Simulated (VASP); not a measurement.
A run of VASP 6.6.1 is set up as follows.

Contents of INCAR:

```
ALGO = Normal
EDIFF = 1E-8
ENCUT = 400
GGA = PE
GGA_COMPAT = False
ISIF = 2
ISMEAR = -1
LASPH = True
LCHARG = False
LEFG = True
LREAL = False
LWAVE = False
NBANDS = 12
NELM = 120
PREC = Accurate
SIGMA = 0.03
```

The input KPOINTS:

```
k-points
0
Gamma
  13 13 13
```

POSCAR

```
Ta
1.0
    2.7044412442      0.0000000000      0.0000000000
    0.0000000000      2.7044412442      0.0000000000
    0.0000000000      0.0000000000      2.7044412442
Ta
1
Direct
    0.0000000000      0.0000000000      0.0000000000
```

Potentials or basis: VASP PAW PBE potentials, release 64 (Ta_pv).

Command:

```bash
$ cat potpaw_PBE.64/Ta_pv/POTCAR > POTCAR
$ mpirun -np 1 vasp_std > vasp.out
```

**Question.** Estimate the pressure.

**Answer.** 6.5 GPa.

Caveat: without QUAD_EFG the Cq values of the log hold for a quadrupole moment of 1 mb, not for the nuclei.

Cost: the VASP run behind this took 8.9 s of wall time on one MPI rank of Intel Xeon Platinum 8375C (Ice Lake). The host was shared with other jobs, which can slow a run.
